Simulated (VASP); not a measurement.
# HgH3Pb (P4mm) in VASP: a series of runs

The runs below take HgH3Pb through relaxation of cell and atoms, single point, with PBE.

Program: VASP 6.6.1. These are calculated values, not measurements. Logs are shortened: lines on timing, memory, paths and dates and some standing lists are left out, and cuts for length are marked.

**1. The cell of the first run**

Symmetry: P4mm, No. 99, tetragonal system. Conventional cell: a = 3.977 Å, b = 3.977 Å, c = 4.027 Å, α = 90.00°, β = 90.00°, γ = 90.00°. Within 2.5 Å of Hg (site symmetry 4mm) lie 6 H at 1.85 to 2.17 Å. Within 2.5 Å of H (site symmetry 4mm) lie 2 Hg at 1.85 to 2.17 Å. H (site symmetry 2mm) has 2 Hg at 1.99 Å within 2.6 Å. Within 3.7 Å of Pb (site symmetry 4mm) lie 12 H at 2.79 to 2.87 Å and 8 Hg at 3.42 to 3.49 Å.

**2. Relaxation of cell and atoms, PBE**

Input file INCAR:

```
PREC     = Accurate       # precision mode
ENCUT    = 500            # plane-wave cutoff, eV
EDIFF    = 1E-7           # SCF threshold, eV
ISMEAR   = 0              # smearing method
SIGMA    = 0.1            # smearing width, eV
LREAL    = F              # projectors in reciprocal space
LASPH    = T              # aspherical terms in the spheres
NELM     = 120            # most SCF steps
ALGO     = Normal         # electronic algorithm
ISIF     = 3              # what is computed and relaxed
LWAVE    = F              # write WAVECAR
LCHARG   = F              # write CHGCAR
GGA      = PE             # functional
IBRION   = 2              # ionic algorithm
NSW      = 90             # ionic steps
EDIFFG   = -0.04          # ionic threshold
GGA_COMPAT= F            
NELMIN   = 4
```

Input file KPOINTS:

```
Automatic mesh
0
Gamma
  4 4 4
```

Input file POSCAR:

```
HgH3Pb
1.0
    3.9774931892      0.0000000000      0.0000000000
    0.0000000000      3.9774931892      0.0000000000
    0.0000000000      0.0000000000      4.0273364622
Hg H Pb
1 3 1
Direct
    0.5000000000      0.5000000000      0.5150000000
    0.5000000000      0.5000000000      0.9750000000
    0.0000000000      0.5000000000      0.4850000000
    0.5000000000      0.0000000000      0.4850000000
    0.0000000000      0.0000000000      0.0000000000
```

Potentials or basis: VASP PAW PBE potentials, release 64 (Hg, H, Pb_d).

The run is started by

```console
$ cat potpaw_PBE.64/Hg/POTCAR potpaw_PBE.64/H/POTCAR potpaw_PBE.64/Pb_d/POTCAR > POTCAR
$ mpirun -np 1 vasp_std > vasp.out
```

OUTCAR:

```text
PREC = Accurate
   ENCUT = 500
   EDIFF = 1E-7
   ISMEAR = 0
   LREAL = F
   LASPH = T
   NELM = 120
   ISIF = 3
   GGA = PE
   IBRION = 2
   NSW = 90
   EDIFFG = -0.04
   NELMIN = 4

 ion  position               nearest neighbor table
   1  0.500  0.500  0.515-   2 1.85   3 1.99   4 1.99   4 1.99   3 1.99   2 2.17   5 3.42   5 3.42
                             5 3.42   5 3.42   5 3.49   5 3.49   5 3.49   5 3.49
   2  0.500  0.500  0.975-   1 1.85   1 2.17
   3  0.000  0.500  0.485-   1 1.99   1 1.99
   4  0.500  0.000  0.485-   1 1.99   1 1.99
   5  0.000  0.000  0.000-   1 3.42   1 3.42   1 3.42   1 3.42   1 3.49   1 3.49   1 3.49   1 3.49

  LATTYP: Found a simple tetragonal cell.
 ALAT       =     3.9774931892
 C/A-ratio  =     1.0125313283

  Lattice vectors:

 A1 = (   3.9774931892,   0.0000000000,   0.0000000000)
 A2 = (   0.0000000000,   3.9774931892,   0.0000000000)
 A3 = (   0.0000000000,   0.0000000000,   4.0273364622)

Analysis of symmetry for initial positions (statically):
=====================================================================
 Subroutine PRICEL returns:
 Original cell was already a primitive cell.

 Routine SETGRP: Setting up the symmetry group for a
 simple tetragonal supercell.

 Subroutine GETGRP returns: Found  8 space group operations
 (whereof  8 operations were pure point group operations)
 out of a pool of 16 trial point group operations.

The static configuration has the point symmetry C_4v.

Analysis of symmetry for dynamics (positions and initial velocities):
=====================================================================
 Subroutine PRICEL returns:
 Original cell was already a primitive cell.

 Routine SETGRP: Setting up the symmetry group for a
 simple tetragonal supercell.

 Subroutine GETGRP returns: Found  8 space group operations
 (whereof  8 operations were pure point group operations)
 out of a pool of 16 trial point group operations.

The dynamic configuration has the point symmetry C_4v.

 Subroutine INISYM returns: Found  8 space group operations
 (whereof  8 operations are pure point group operations),
 and found     1 'primitive' translations

----------------------------------------------------------------------------------------

                                     Primitive cell

  volume of cell :      63.7143

  direct lattice vectors                    reciprocal lattice vectors
     3.977493189  0.000000000  0.000000000     0.251414635  0.000000000  0.000000000
     0.000000000  3.977493189  0.000000000     0.000000000  0.251414635  0.000000000
     0.000000000  0.000000000  4.027336462     0.000000000  0.000000000  0.248303068

  length of vectors
     3.977493189  3.977493189  4.027336462     0.251414635  0.251414635  0.248303068

  position of ions in fractional coordinates (direct lattice)
     0.500000000  0.500000000  0.515000000
     0.500000000  0.500000000  0.975000000
     0.000000000  0.500000000  0.485000000
     0.500000000  0.000000000  0.485000000
     0.000000000  0.000000000  0.000000000

  ion indices of the primitive-cell ions
   primitive index   ion index
                 1           1
                 2           2
                 3           3
                 4           4
                 5           5

----------------------------------------------------------------------------------------

 KPOINTS: Automatic mesh

Automatic generation of k-mesh.
 Grid dimensions read from file:
 generate k-points for:    4    4    4

 Generating k-lattice:

  Cartesian coordinates                     Fractional coordinates (reciprocal lattice)
     0.062853659  0.000000000  0.000000000     0.250000000  0.000000000  0.000000000
     0.000000000  0.062853659  0.000000000     0.000000000  0.250000000  0.000000000
     0.000000000  0.000000000  0.062075767     0.000000000  0.000000000  0.250000000

  Length of vectors
     0.062853659  0.062853659  0.062075767

  Shift w.r.t. Gamma in fractional coordinates (k-lattice)
     0.000000000  0.000000000  0.000000000

 Subroutine IBZKPT returns following result:
 ===========================================

 Found     18 irreducible k-points:

 Following reciprocal coordinates:
            Coordinates               Weight
  0.000000  0.000000  0.000000      1.000000
  0.250000  0.000000  0.000000      4.000000
  0.500000  0.000000  0.000000      2.000000
  0.250000  0.250000  0.000000      4.000000
  0.500000  0.250000  0.000000      4.000000
  0.500000  0.500000  0.000000      1.000000
[... 10 lines left out ...]
  0.500000  0.250000  0.500000      4.000000
  0.500000  0.500000  0.500000      1.000000
   k-points           NKPTS =     18   k-points in BZ     NKDIM =     18   number of bands    NBANDS=     18
   number of dos      NEDOS =    301   number of ions     NIONS =      5
   total plane-waves  NPLWV =  27000
   dimension x,y,z NGX =    30 NGY =   30 NGZ =   30
   dimension x,y,z NGXF=    60 NGYF=   60 NGZF=   60
   ions per type =               1   3   1
   NGX,Y,Z   is equivalent  to a cutoff of  12.54, 12.54, 12.38 a.u.
   NGXF,Y,Z  is equivalent  to a cutoff of  25.08, 25.08, 24.77 a.u.
 SYSTEM =  unknown system
   PREC   = accura    normal or accurate (medium, high low for compatibility)
   ISTART =      0    job   : 0-new  1-cont  2-samecut
   ICHARG =      2    charge: 1-file 2-atom 10-const
   ISPIN  =      1    spin polarized calculation?
   LNONCOLLINEAR =      F non collinear calculations
   LSORBIT =      F    spin-orbit coupling
   LASPH  =      T    aspherical Exc in radial PAW
   ENCUT  =  500.0 eV  36.75 Ry    6.06 a.u.   7.25  7.25  7.34*2*pi/ulx,y,z
   NELM   =    120;   NELMIN=  4; NELMDL= -5     # of ELM steps
   EDIFF  = 0.1E-06   stopping-criterion for ELM
   LREAL  =      F    real-space projection
   EDIFFG = -.4E-01   stopping-criterion for IOM
   NSW    =     90    number of steps for IOM
   IBRION =      2    ionic relax: 0-MD 1-quasi-New 2-CG
   NFREE  =      1    steps in history (QN), initial steepest desc. (CG)
   ISIF   =      3    stress and relaxation
   ISYM   =      2    0-nonsym 1-usesym 2-fastsym
   POTIM  = 0.5000    time-step for ionic-motion
   TEBEG  =    0.0;   TEEND  =   0.0 temperature during run
   PSTRESS=    0.0 pullay stress
   NELECT =      29.0000    total number of electrons
   NUPDOWN=      -1.0000    fix difference up-down
   EMIN   =  10.00;   EMAX   =-10.00  energy-range for DOS
   EFERMI =   0.00;   METHOD = LEGACY
   ISMEAR =     0;   SIGMA  =   0.10  broadening in eV -4-tet -1-fermi 0-gaus
   EFERMI_NEDOS =   21; number of points for ismear=-14 and -15
   IALGO  =     38    algorithm
   IMIX   =      4    mixing-type and parameters
     AMIX     =   0.40;   BMIX     =  1.00
     AMIX_MAG =   1.60;   BMIX_MAG =  1.00
  volume/ion in A,a.u.               =      12.74        85.99
  Fermi-wavevector in a.u.,A,eV,Ry     =   1.259298  2.379728 21.576552  1.585832
  Thomas-Fermi vector in A             =   2.392865
   LORBIT       =      0    0 simple, 1 ext, 2 COOP (PROOUT), +10 PAW based schemes
   GGA     = PE    functional components
   LHFCALC =     F    Hartree Fock is set to
   AEXX    =    0.0000 exact exchange contribution
   IVDW    =     0    specifies the selected vdW correction
   LEPSILON=     F    determine dielectric tensor
   LRPA    =     F    only Hartree local field effects (RPA)
 conjugate gradient relaxation of ions
 non-spin polarized calculation
 Gauss-broadening in eV      SIGMA  =   0.10
  energy-cutoff  :      500.00
  volume of cell :       63.71
 maximum number of plane-waves:      1636
 NGX is ok and might be reduce to    30

--------------------------------------- Ionic step        1  -------------------------------------------

 number of electron      29.0000006 magnetization

 Free energy of the ion-electron system (eV)
  ---------------------------------------------------
  ext. energy  EPLUGINS =         0.00000000
  ---------------------------------------------------
  free energy    TOTEN  =       -10.70239269 eV

  energy without entropy =      -10.69319369  energy(sigma->0) =      -10.69779319

------------------------ aborting loop because EDIFF is reached ----------------------------------------

  FORCE on cell =-STRESS in cart. coord.  units (eV):
  Direction    XX          YY          ZZ          XY          YZ          ZX
  --------------------------------------------------------------------------------------
  -------------------------------------------------------------------------------------
  Total        2.1534829      2.1534829      3.5333043      0.0000000      0.0000000      0.0000000
  in kB       54.1520874     54.1520874     88.8494654      0.0000000      0.0000000      0.0000000
  external PRESSURE =      65.7178800 kB  Pullay stress =       0.0000000 kB
[... 24 lines left out ...]
  energy  without entropy=      -10.6931936878  energy(sigma->0) =      -10.69779319

--------------------------------------- Ionic step        2  -------------------------------------------

 number of electron      28.9999999 magnetization

 E-fermi :   4.8529     XC(G=0): -10.1058

 val. band max:        4.8518641597   @ k =   0.5000   0.5000   0.2500
 cond. band min:       4.8531408609   @ k =   0.5000   0.0000   0.0000
 fundamental gap:      0.0012767012
 Fermi energy:         4.8528889768

 k-point     1 :       0.0000    0.0000    0.0000
  band No.  band energies     occupation
      1     -13.2062      2.00000
      2     -13.1966      2.00000
      3     -13.1411      2.00000
      4     -13.1411      2.00000
      5     -13.1251      2.00000
      6      -6.8723      2.00000
[... 10 lines left out ...]
     17       5.0490      0.00556
     18      12.0739      0.00000
[... 426 lines left out ...]
  FREE ENERGIE OF THE ION-ELECTRON SYSTEM (eV)
  ---------------------------------------------------
  free  energy   TOTEN  =       -10.8455146168 eV

  energy  without entropy=      -10.8310496659  energy(sigma->0) =      -10.83828214

[... ionic steps 4 to 15 ...]

--------------------------------------- Ionic step       16  -------------------------------------------

 number of electron      28.9999998 magnetization

------------------------ aborting loop because EDIFF is reached ----------------------------------------

  FORCE on cell =-STRESS in cart. coord.  units (eV):
  Direction    XX          YY          ZZ          XY          YZ          ZX
  --------------------------------------------------------------------------------------
  -------------------------------------------------------------------------------------
  Total        0.1211039      0.1211039      0.2931092      0.0000000     -0.0000000      0.0000000
  in kB        2.6266028      2.6266028      6.3571972      0.0000000     -0.0000000      0.0000000
  external PRESSURE =       3.8701343 kB  Pullay stress =       0.0000000 kB
[... 63 lines left out ...]
  energy  without entropy=      -11.0527829739  energy(sigma->0) =      -11.05896044

--------------------------------------- Ionic step       18  -------------------------------------------

 number of electron      28.9999994 magnetization

 Free energy of the ion-electron system (eV)
  ---------------------------------------------------
  ext. energy  EPLUGINS =         0.00000000
  ---------------------------------------------------
  free energy    TOTEN  =       -11.06533712 eV

  energy without entropy =      -11.05295369  energy(sigma->0) =      -11.05914541

 E-fermi :   4.0902     XC(G=0):  -9.6529

 val. band max:        4.0294504261   @ k =   0.5000   0.2500   0.5000
 cond. band min:       4.1042204967   @ k =   0.5000   0.2500   0.2500
 fundamental gap:      0.0747700706
 Fermi energy:         4.0902496202

 k-point     1 :       0.0000    0.0000    0.0000
  band No.  band energies     occupation
      1     -13.8213      2.00000
      2     -13.8134      2.00000
      3     -13.7634      2.00000
      4     -13.7634      2.00000
      5     -13.7063      2.00000
      6      -7.1952      2.00000
[... 10 lines left out ...]
     17       5.3820      0.00000
     18       9.5845      0.00000
[... 387 lines left out ...]
  FREE ENERGIE OF THE ION-ELECTRON SYSTEM (eV)
  ---------------------------------------------------
  free  energy   TOTEN  =       -11.0653371192 eV

  energy  without entropy=      -11.0529536916  energy(sigma->0) =      -11.05914541

 reached required accuracy - stopping structural energy minimisation
```

Run time: 7.1 min. Hardware: 1 thread of Intel Xeon 8481C, shared host; peak memory 0.19 GiB.

What came out:

* Free energy: -11.0653 eV
* Relaxed volume: 14.89 Å³/atom
* Relaxed cell: a = 3.912 Å, b = 3.912 Å, c = 4.866 Å, α = 90.00°, β = 90.00°, γ = 90.00°
* Space group after relaxing (to 0.1 Å): P4mm (No. 99)
* Energy gained by relaxing: 72.6 meV/atom
* Ionic steps: 18
* Pressure after relaxing: 0.0 GPa
* Largest force after relaxing: 0.024 eV/Å

Forces in eV/Å, atoms in the order of the input:
```
Hg   0.000  0.000  0.013
H    0.000  0.000  0.012
H    0.000  0.000 -0.024
H    0.000  0.000 -0.024
Pb   0.000  0.000  0.022
```

Stress tensor (GPa, compression positive):
```
-0.01  0.00  0.00
 0.00 -0.01  0.00
 0.00  0.00 -0.11
```

Step by step:
| step | energy change (eV) | largest force (eV/Å) | pressure (GPa) | volume (Å³) |
| --- | --- | --- | --- | --- |
| 1 | 0.0000 | 0.3156 | 6.57 | 63.71 |
| 2 | -0.1325 | 0.2624 | 1.28 | 68.65 |
| 3 | -0.1431 | 0.2491 | -0.57 | 71.04 |
| 4 | -0.1433 | 0.2504 | -0.38 | 70.77 |
| 5 | -0.1599 | 0.2421 | -0.35 | 70.79 |
| 6 | -0.2128 | 0.2206 | -0.18 | 70.78 |
| 7 | -0.2853 | 0.2473 | 0.69 | 70.63 |
| 8 | -0.2839 | 0.2857 | 2.88 | 69.72 |
| 9 | -0.3034 | 0.2736 | 2.34 | 70.02 |
| 10 | -0.3171 | 0.2587 | 1.50 | 70.38 |
| 11 | -0.3353 | 0.2471 | 0.39 | 72.11 |
| 12 | -0.3410 | 0.2323 | -0.45 | 73.61 |
| 13 | -0.3501 | 0.1887 | -0.28 | 73.76 |
| 14 | -0.3534 | 0.2062 | -0.07 | 73.91 |
| 15 | -0.3591 | 0.1451 | 0.16 | 73.89 |
| 16 | -0.3611 | 0.1218 | 0.39 | 73.87 |
| 17 | -0.3627 | 0.0435 | -0.19 | 74.67 |
| 18 | -0.3629 | 0.0236 | -0.05 | 74.47 |

Final structure:
```cif
data_structure
_symmetry_space_group_name_H-M 'P 1'
_symmetry_Int_Tables_number 1
_cell_length_a 3.9121
_cell_length_b 3.9121
_cell_length_c 4.8658
_cell_angle_alpha 90.000
_cell_angle_beta 90.000
_cell_angle_gamma 90.000
_cell_volume 74.47
loop_
_atom_site_label
_atom_site_type_symbol
_atom_site_fract_x
_atom_site_fract_y
_atom_site_fract_z
_atom_site_occupancy
Hg1 Hg 0.50000 0.50000 0.54934 1
H1 H 0.50000 0.50000 0.92835 1
H2 H 0.00000 0.50000 0.44711 1
H3 H 0.50000 0.00000 0.44711 1
Pb1 Pb 0.00000 0.00000 0.08810 1
```

Levels at points of the mesh, in eV from the Fermi level:
| k point | band 10 | band 11 | band 12 | band 13 | band 14 | band 15 | band 16 | band 17 | band 18 |
| --- | --- | --- | --- | --- | --- | --- | --- | --- | --- |
| (0.00, 0.00, 0.00) | -7.40 | -7.29 | -5.70 | -3.27 | 0.22 | 0.92 | 0.92 | 1.29 | 5.49 |
| (0.50, 0.00, 0.00) | -7.45 | -7.39 | -6.62 | -3.54 | -1.64 | 0.20 | 0.89 | 2.90 | 4.45 |
| (0.50, 0.50, 0.00) | -7.34 | -7.01 | -5.18 | -5.18 | -4.88 | 0.41 | 0.57 | 0.57 | 1.27 |
| (0.00, 0.00, 0.50) | -7.45 | -7.45 | -7.29 | -1.69 | 0.24 | 2.10 | 2.10 | 2.26 | 4.27 |
| (0.50, 0.00, 0.50) | -7.41 | -7.06 | -5.99 | -5.26 | -5.20 | 1.93 | 2.60 | 3.00 | 3.76 |
| (0.50, 0.50, 0.50) | -7.56 | -7.34 | -4.50 | -4.48 | -4.48 | -2.35 | -0.99 | -0.99 | -0.07 |

Caveat: the k points lie up to 0.40 Å⁻¹ apart in the final cell; the volume moved by over 15 % at a fixed basis, so the end points are rough; the highest band is partly filled, so the run has too few bands; spin-orbit coupling is left out, which moves the levels of the heavy elements.

**3. Single point, PBE**

This run uses another cell than the first one, of 15.22 Å³/atom.

Input file INCAR:

```
SYSTEM = HgH3Pb
PREC     = Accurate       ! precision mode
ENCUT    = 500            ! plane-wave cutoff, eV
EDIFF    = 1E-6           ! SCF threshold, eV
ISMEAR   = 0              ! smearing method
SIGMA    = 0.1            ! smearing width, eV
LREAL    = .False.        ! projectors in reciprocal space
LASPH    = .True.         ! aspherical terms in the spheres
NELM     = 120            ! most SCF steps
ALGO     = Normal         ! electronic algorithm
ISIF     = 2              ! what is computed and relaxed
LWAVE    = .False.        ! write WAVECAR
LCHARG   = .False.        ! write CHGCAR
GGA      = PE             ! functional
NBANDS   = 22             ! bands
GGA_COMPAT= .False.
```

Input file KPOINTS:

```
regular mesh
0
Gamma
  4 4 4
  0 0 0
```

Input file POSCAR:

```
HgH3Pb
1.0
    4.1151173018      0.0000000000      0.0000000000
    0.0000000000      4.1151173018      0.0000000000
    0.0000000000      0.0000000000      4.4940208724
Hg H Pb
1 3 1
Direct
    0.5000000000      0.5000000000      0.5838678908
    0.5000000000      0.5000000000      0.9759951714
    0.0000000000      0.5000000000      0.3808729505
    0.5000000000      0.0000000000      0.3808729505
    0.0000000000      0.0000000000      0.1383910368
```

Potentials or basis: VASP PAW PBE potentials, release 64 (Hg, H, Pb_d).

The run is started by

```console
$ cat potpaw_PBE.64/Hg/POTCAR potpaw_PBE.64/H/POTCAR potpaw_PBE.64/Pb_d/POTCAR > POTCAR
$ mpirun -np 1 vasp_std > vasp.out
```

It took 13 s on 1 thread of Intel Xeon 8481C, shared host; peak memory 0.2 GiB.

The run converged. Its results:

| Property | Result |
| --- | --- |
| Free energy | -11.2997 eV |
| Pressure | 0.0 GPa |
| Largest force | 0.056 eV/Å |
| Band gap on the k mesh | zero (an odd number of electrons rules out a gap without spin polarisation) |

Forces in eV/Å, atoms in the order of the input:
```
Hg   0.000  0.000 -0.042
H    0.000  0.000  0.056
H    0.000  0.000 -0.013
H    0.000  0.000 -0.013
Pb   0.000  0.000  0.013
```

Stress tensor (GPa, compression positive):
```
-0.17  0.00  0.00
 0.00 -0.17  0.00
 0.00  0.00  0.28
```

Levels at points of the mesh, in eV from the Fermi level:
```
           k point  band 10  band 11  band 12  band 13  band 14  band 15  band 16  band 17  band 18  band 19
(0.00, 0.00, 0.00)    -7.16    -7.01    -4.52    -2.75    -1.17     0.37     0.37     2.12     4.91     7.17
(0.50, 0.00, 0.00)    -7.16    -7.13    -6.43    -2.15    -1.72     1.36     1.78     2.18     4.17     4.22
(0.50, 0.50, 0.00)    -6.95    -6.66    -5.22    -5.22    -4.86     1.44     1.80     3.14     3.14     5.19
(0.00, 0.00, 0.50)    -7.25    -7.25    -7.01    -2.14    -1.18     1.68     1.68     2.05     4.37     4.37
(0.50, 0.00, 0.50)    -7.09    -6.77    -5.80    -5.13    -4.15     1.19     1.49     2.38     4.52     5.31
(0.50, 0.50, 0.50)    -7.16    -6.95    -4.35    -4.29    -4.29    -2.52    -0.27     0.18     0.18     9.26
```

Caveat: the k points lie up to 0.38 Å⁻¹ apart, too coarse for converged energies and pressures of a metal; spin-orbit coupling is left out, which moves the levels of the heavy elements; an odd number of electrons without spin polarisation forces a metal; a magnetic or distorted state may lie lower.

The gap in the log of VASP goes by the Fermi energy; the results here count the filled bands.